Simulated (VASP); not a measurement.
# Li2S (Fm-3m) in VASP: further runs

Runs on Li2S. Level: PBE. Tasks: single point.

Program: VASP 6.6.1. These are calculated values, not measurements. Logs are shortened: lines on timing, memory, paths and dates and some standing lists are left out, and cuts for length are marked.

## Step 1: The cell of the first run

The structure is cubic, space group Fm-3m (No. 225). Conventional cell: a = 5.573 Å, b = 5.573 Å, c = 5.573 Å, α = 90.00°, β = 90.00°, γ = 90.00°. S (site symmetry m-3m) has 8 Li at 2.41 Å within 3.2 Å. Li (site symmetry -43m) has 4 S at 2.41 Å and 6 Li at 2.79 Å within 3.2 Å.

## Step 2: Single point, PBE (14.42 Å³/atom)

The input, INCAR:

```
  PREC = Accurate
  ENCUT = 750
  EDIFF = 1E-6
  ISMEAR = -1
  SIGMA = 0.05
  LREAL = False
  LASPH = True
  NELM = 120
  ALGO = Normal
  ISIF = 2
  LWAVE = False
  LCHARG = False
  GGA = PE
  NBANDS = 13
  GGA_COMPAT = False
```

The input, KPOINTS:

```
regular mesh
0
Gamma
  8 8 8
```

The input, POSCAR:

```
Li2S
1.0
    0.0000000000      2.7864326862      2.7864326862
    2.7864326862      0.0000000000      2.7864326862
    2.7864326862      2.7864326862      0.0000000000
S Li
1 2
Direct
    0.0000000000      0.0000000000      0.0000000000
    0.7500000000      0.7500000000      0.7500000000
    0.2500000000      0.2500000000      0.2500000000
```

Potentials or basis: VASP PAW PBE potentials, release 64 (S, Li_sv).

On the command line:

```
$ cat potpaw_PBE.64/S/POTCAR potpaw_PBE.64/Li_sv/POTCAR > POTCAR
$ mpirun -np 1 vasp_std > vasp.out
```

OUTCAR:

```text
PREC = Accurate
   ENCUT = 750
   EDIFF = 1E-6
   ISMEAR = -1
   LREAL = False
   LASPH = True
   NELM = 120
   ISIF = 2
   GGA = PE

 ion  position               nearest neighbor table
   1  0.000  0.000  0.000-   2 2.41   2 2.41   2 2.41   2 2.41   3 2.41   3 2.41   3 2.41   3 2.41

   2  0.750  0.750  0.750-   1 2.41   1 2.41   1 2.41   1 2.41
   3  0.250  0.250  0.250-   1 2.41   1 2.41   1 2.41   1 2.41

  LATTYP: Found a face centered cubic cell.
 ALAT       =     5.5728653724

  Lattice vectors:

 A1 = (   0.0000000000,   2.7864326862,   2.7864326862)
 A2 = (   2.7864326862,   0.0000000000,   2.7864326862)
 A3 = (   2.7864326862,   2.7864326862,   0.0000000000)

Analysis of symmetry for initial positions (statically):
=====================================================================
 Subroutine PRICEL returns:
 Original cell was already a primitive cell.

 Routine SETGRP: Setting up the symmetry group for a
 face centered cubic supercell.

 Subroutine GETGRP returns: Found 48 space group operations
 (whereof 48 operations were pure point group operations)
 out of a pool of 48 trial point group operations.

The static configuration has the point symmetry O_h .

Analysis of symmetry for dynamics (positions and initial velocities):
=====================================================================
 Subroutine PRICEL returns:
 Original cell was already a primitive cell.

 Routine SETGRP: Setting up the symmetry group for a
 face centered cubic supercell.

 Subroutine GETGRP returns: Found 48 space group operations
 (whereof 48 operations were pure point group operations)
 out of a pool of 48 trial point group operations.

The dynamic configuration has the point symmetry O_h .

 Subroutine INISYM returns: Found 48 space group operations
 (whereof 48 operations are pure point group operations),
 and found     1 'primitive' translations

----------------------------------------------------------------------------------------

                                     Primitive cell

  volume of cell :      43.2689

  direct lattice vectors                    reciprocal lattice vectors
     0.000000000  2.786432686  2.786432686    -0.179440904  0.179440904  0.179440904
     2.786432686  0.000000000  2.786432686     0.179440904 -0.179440904  0.179440904
     2.786432686  2.786432686  0.000000000     0.179440904  0.179440904 -0.179440904

  length of vectors
     3.940610895  3.940610895  3.940610895     0.310800763  0.310800763  0.310800763

  position of ions in fractional coordinates (direct lattice)
     0.000000000  0.000000000  0.000000000
     0.750000000  0.750000000  0.750000000
     0.250000000  0.250000000  0.250000000

  ion indices of the primitive-cell ions
   primitive index   ion index
                 1           1
                 2           2
                 3           3

----------------------------------------------------------------------------------------

 KPOINTS: regular mesh

Automatic generation of k-mesh.
 Grid dimensions read from file:
 generate k-points for:    8    8    8

 Generating k-lattice:

  Cartesian coordinates                     Fractional coordinates (reciprocal lattice)
    -0.022430113  0.022430113  0.022430113     0.125000000  0.000000000  0.000000000
     0.022430113 -0.022430113  0.022430113     0.000000000  0.125000000  0.000000000
     0.022430113  0.022430113 -0.022430113     0.000000000  0.000000000  0.125000000

  Length of vectors
     0.038850095  0.038850095  0.038850095

  Shift w.r.t. Gamma in fractional coordinates (k-lattice)
     0.000000000  0.000000000  0.000000000

 Subroutine IBZKPT returns following result:
 ===========================================

 Found     29 irreducible k-points:

 Following reciprocal coordinates:
            Coordinates               Weight
  0.000000  0.000000  0.000000      1.000000
  0.125000  0.000000  0.000000      8.000000
  0.250000  0.000000  0.000000      8.000000
  0.375000  0.000000  0.000000      8.000000
  0.500000  0.000000  0.000000      4.000000
  0.125000  0.125000  0.000000      6.000000
[... 16 lines left out ...]
  0.500000  0.250000  0.125000     48.000000
 -0.375000  0.250000  0.125000     24.000000
 [... further k-points ...]
   k-points           NKPTS =     29   k-points in BZ     NKDIM =     29   number of bands    NBANDS=     13
   number of dos      NEDOS =    301   number of ions     NIONS =      3
   total plane-waves  NPLWV =  46656
   dimension x,y,z NGX =    36 NGY =   36 NGZ =   36
   dimension x,y,z NGXF=    72 NGYF=   72 NGZF=   72
   ions per type =               1   2
   NGX,Y,Z   is equivalent  to a cutoff of  15.19, 15.19, 15.19 a.u.
   NGXF,Y,Z  is equivalent  to a cutoff of  30.38, 30.38, 30.38 a.u.
 SYSTEM =  unknown system
   PREC   = accura    normal or accurate (medium, high low for compatibility)
   ISTART =      0    job   : 0-new  1-cont  2-samecut
   ICHARG =      2    charge: 1-file 2-atom 10-const
   ISPIN  =      1    spin polarized calculation?
   LNONCOLLINEAR =      F non collinear calculations
   LSORBIT =      F    spin-orbit coupling
   LASPH  =      T    aspherical Exc in radial PAW
   ENCUT  =  750.0 eV  55.12 Ry    7.42 a.u.   8.80  8.80  8.80*2*pi/ulx,y,z
   NELM   =    120;   NELMIN=  2; NELMDL= -5     # of ELM steps
   EDIFF  = 0.1E-05   stopping-criterion for ELM
   LREAL  =      F    real-space projection
   EDIFFG = 0.1E-04   stopping-criterion for IOM
   NSW    =      0    number of steps for IOM
   IBRION =     -1    ionic relax: 0-MD 1-quasi-New 2-CG
   NFREE  =      0    steps in history (QN), initial steepest desc. (CG)
   ISIF   =      2    stress and relaxation
   ISYM   =      2    0-nonsym 1-usesym 2-fastsym
   POTIM  = 0.5000    time-step for ionic-motion
   TEBEG  =    0.0;   TEEND  =   0.0 temperature during run
   PSTRESS=    0.0 pullay stress
   NELECT =      12.0000    total number of electrons
   NUPDOWN=      -1.0000    fix difference up-down
   EMIN   =  10.00;   EMAX   =-10.00  energy-range for DOS
   EFERMI =   0.00;   METHOD = LEGACY
   ISMEAR =    -1;   SIGMA  =   0.05  broadening in eV -4-tet -1-fermi 0-gaus
   EFERMI_NEDOS =   21; number of points for ismear=-14 and -15
   IALGO  =     38    algorithm
   IMIX   =      4    mixing-type and parameters
     AMIX     =   0.40;   BMIX     =  1.00
     AMIX_MAG =   1.60;   BMIX_MAG =  1.00
  volume/ion in A,a.u.               =      14.42        97.33
  Fermi-wavevector in a.u.,A,eV,Ry     =   1.067604  2.017478 15.507613  1.139777
  Thomas-Fermi vector in A             =   2.203225
   LORBIT       =      0    0 simple, 1 ext, 2 COOP (PROOUT), +10 PAW based schemes
   GGA     = PE    functional components
   LHFCALC =     F    Hartree Fock is set to
   AEXX    =    0.0000 exact exchange contribution
   IVDW    =     0    specifies the selected vdW correction
   LEPSILON=     F    determine dielectric tensor
   LRPA    =     F    only Hartree local field effects (RPA)
 non-spin polarized calculation
  energy-cutoff  :      750.00
  volume of cell :       43.27
 maximum number of plane-waves:      2044
   NGX = 17   NGY = 17   NGZ = 17

 number of electron      11.9999997 magnetization

 Free energy of the ion-electron system (eV)
  ---------------------------------------------------
  ext. energy  EPLUGINS =         0.00000000
  ---------------------------------------------------
  free energy    TOTEN  =       -11.96473629 eV

  energy without entropy =      -11.96473629  energy(sigma->0) =      -11.96473629

 E-fermi :   2.8718     XC(G=0):  -8.7622

 val. band max:        1.8873833569   @ k =   0.0000   0.0000   0.0000
 cond. band min:       5.2268851542   @ k =   0.5000   0.5000   0.0000
 fundamental gap:      3.3395017973
 Fermi energy:         2.8717500999

 k-point     1 :       0.0000    0.0000    0.0000
  band No.  band energies     occupation
      1     -42.1678      2.00000
      2     -42.1125      2.00000
      3      -9.3216      2.00000
      4       1.8874      2.00000
      5       1.8874      2.00000
      6       1.8874      2.00000
      7       6.5061      0.00000
      8       8.1425      0.00000
      9       8.1425      0.00000
     10       8.1425      0.00000
     11      13.2392      0.00000
     12      13.2392      0.00000
     13      14.6542      0.00000

 k-point     2 :       0.1250    0.0000    0.0000
  band No.  band energies     occupation
      1     -42.1655      2.00000
      2     -42.1145      2.00000
      3      -9.2585      2.00000
      4       1.2472      2.00000
      5       1.7898      2.00000
      6       1.7898      2.00000
      7       6.9327      0.00000
      8       8.3946      0.00000
      9       8.3946      0.00000
     10       8.5548      0.00000
     11      12.2688      0.00000
     12      12.2688      0.00000
     13      14.8333      0.00000

 k-point     3 :       0.2500    0.0000    0.0000
  band No.  band energies     occupation
      1     -42.1591      2.00000
      2     -42.1201      2.00000
      3      -9.0958      2.00000
      4       0.0744      2.00000
      5       1.5802      2.00000
      6       1.5802      2.00000
      7       7.5696      0.00000
      8       8.7344      0.00000
      9       8.7344      0.00000
     10       9.5352      0.00000
     11      11.9066      0.00000
     12      11.9066      0.00000
     13      15.3607      0.00000

 k-point     4 :       0.3750    0.0000    0.0000
  band No.  band energies     occupation
      1     -42.1497      2.00000
      2     -42.1287      2.00000
      3      -8.9149      2.00000
      4      -0.8604      2.00000
      5       1.3989      2.00000
      6       1.3989      2.00000
      7       8.0880      0.00000
      8       8.6170      0.00000
      9       8.6170      0.00000
     10      10.3477      0.00000
     11      13.0613      0.00000
     12      13.0613      0.00000
     13      15.9968      0.00000

 k-point     5 :       0.5000    0.0000    0.0000
  band No.  band energies     occupation
      1     -42.1391      2.00000
      2     -42.1390      2.00000
      3      -8.8334      2.00000
      4      -1.2108      2.00000
      5       1.3303      2.00000
      6       1.3303      2.00000
      7       8.3095      0.00000
      8       8.4911      0.00000
      9       8.4911      0.00000
     10      10.6333      0.00000
     11      15.1679      0.00000
     12      15.1844      0.00000
     13      15.1846      0.00000
[... 257 lines left out ...]
 k-point    22 :       0.3750    0.2500    0.1250
  band No.  band energies     occupation
      1     -42.1550      2.00000
      2     -42.1236      2.00000
      3      -8.9727      2.00000
      4      -0.0548      2.00000
      5       0.8021      2.00000
      6       1.3194      2.00000
      7       7.5128      0.00000
      8       9.0714      0.00000
      9       9.1284      0.00000
     10      10.1885      0.00000
     11      11.2258      0.00000
     12      14.4022      0.00000
     13      17.0643      0.00000

 k-point    23 :       0.5000    0.2500    0.1250
  band No.  band energies     occupation
      1     -42.1474      2.00000
      2     -42.1305      2.00000
      3      -8.8240      2.00000
      4      -0.6410      2.00000
      5       0.5592      2.00000
      6       1.0566      2.00000
      7       7.7274      0.00000
      8       8.8664      0.00000
      9      10.0740      0.00000
     10      10.5603      0.00000
     11      12.2131      0.00000
     12      14.6922      0.00000
     13      16.0509      0.00000

 k-point    24 :      -0.3750    0.2500    0.1250
  band No.  band energies     occupation
      1     -42.1388      2.00000
      2     -42.1388      2.00000
      3      -8.7581      2.00000
      4      -0.8958      2.00000
      5       0.5436      2.00000
      6       0.8933      2.00000
      7       7.8235      0.00000
      8       8.7527      0.00000
      9      10.4916      0.00000
     10      11.1774      0.00000
     11      12.5317      0.00000
     12      13.9597      0.00000
     13      15.6588      0.00000

 [... further k-points ...]
[... 5 lines left out ...]
  --------------------------------------------------------------------------------------
  -------------------------------------------------------------------------------------
  Total        0.8508550      0.8508550      0.8508550      0.0000000      0.0000000     -0.0000000
  in kB       31.5057975     31.5057975     31.5057975      0.0000000      0.0000000     -0.0000000
  external PRESSURE =      31.5057975 kB  Pullay stress =       0.0000000 kB

 VOLUME and BASIS-vectors are now :
 -----------------------------------------------------------------------------
  energy-cutoff  :      750.00
  volume of cell :       43.27
      direct lattice vectors                 reciprocal lattice vectors
     0.000000000  2.786432686  2.786432686    -0.179440904  0.179440904  0.179440904
     2.786432686  0.000000000  2.786432686     0.179440904 -0.179440904  0.179440904
     2.786432686  2.786432686  0.000000000     0.179440904  0.179440904 -0.179440904

 POSITION                                       TOTAL-FORCE (eV/Angst)
 -----------------------------------------------------------------------------------
      0.00000      0.00000      0.00000         0.000000     -0.000000     -0.000000
      4.17965      4.17965      4.17965        -0.000000     -0.000000     -0.000000
      1.39322      1.39322      1.39322         0.000000      0.000000      0.000000
 -----------------------------------------------------------------------------------
    total drift:                                0.000000      0.000000      0.000000

  FREE ENERGIE OF THE ION-ELECTRON SYSTEM (eV)
  ---------------------------------------------------
  free  energy   TOTEN  =       -11.9647362924 eV

  energy  without entropy=      -11.9647362923  energy(sigma->0) =      -11.96473629
```

It took 34 s on 1 thread of AMD EPYC 7R43 (Zen 3), shared host; peak memory 0.17 GiB.

Results:

* Free energy: -11.9647 eV
* Pressure: 3.2 GPa
* Band gap on the k mesh: 3.34 eV (least direct gap 4.62 eV)

Levels at points of the mesh, in eV from the valence-band top:
| k point | band 4 | band 5 | band 6 | band 7 | band 8 | band 9 |
| --- | --- | --- | --- | --- | --- | --- |
| (0.00, 0.00, 0.00) | 0.00 | 0.00 | 0.00 | 4.62 | 6.26 | 6.26 |
| (0.50, 0.00, 0.00) | -3.10 | -0.56 | -0.56 | 6.42 | 6.60 | 6.60 |
| (0.50, 0.50, 0.00) | -2.31 | -1.56 | -1.56 | 3.34 | 7.26 | 11.59 |

Caveat: the cell stands under pressure. A k mesh can miss the band edges.

## Step 3: Single point, PBE (15.65 Å³/atom)

This run uses another cell than the first one, of 15.65 Å³/atom.

Changes to INCAR since step 2:

```diff
@@ -11,4 +11,6 @@
   LWAVE = False
-  LCHARG = False
+  LCHARG = True
   GGA = PE
+  LELF = True
+  LVHAR = True
   NBANDS = 13
```

KPOINTS is that of step 2.

The input, POSCAR:

```
Li2S
1.0
    0.0000000000      2.8633382973      2.8633382973
    2.8633382973      0.0000000000      2.8633382973
    2.8633382973      2.8633382973      0.0000000000
S Li
1 2
Direct
    0.0000000000      0.0000000000      0.0000000000
    0.7500000000      0.7500000000      0.7500000000
    0.2500000000      0.2500000000      0.2500000000
```

Potentials or basis: VASP PAW PBE potentials, release 64 (S, Li_sv).

On the command line:

```
$ cat potpaw_PBE.64/S/POTCAR potpaw_PBE.64/Li_sv/POTCAR > POTCAR
$ mpirun -np 1 vasp_std > vasp.out
```

Run time: 37 s. Hardware: 1 thread of AMD EPYC 7R43 (Zen 3), shared host; peak memory 0.17 GiB.

Results (log left out):

```
Free energy            : -11.9943 eV
Pressure               : -0.7 GPa
Band gap on the k mesh : 3.40 eV (least direct gap 4.19 eV)
```

Levels at points of the mesh, in eV from the valence-band top:
| k point | band 3 | band 4 | band 5 | band 6 | band 7 | band 8 | band 9 | band 10 |
| --- | --- | --- | --- | --- | --- | --- | --- | --- |
| (0.00, 0.00, 0.00) | -10.98 | 0.00 | 0.00 | 0.00 | 4.19 | 6.22 | 6.22 | 6.22 |
| (0.50, 0.00, 0.00) | -10.56 | -2.83 | -0.50 | -0.50 | 6.03 | 6.57 | 6.57 | 8.34 |
| (0.50, 0.50, 0.00) | -10.44 | -2.14 | -1.39 | -1.39 | 3.40 | 7.04 | 10.98 | 10.98 |

A k mesh can miss the band edges.

(Part 1 of 2 ends here.)
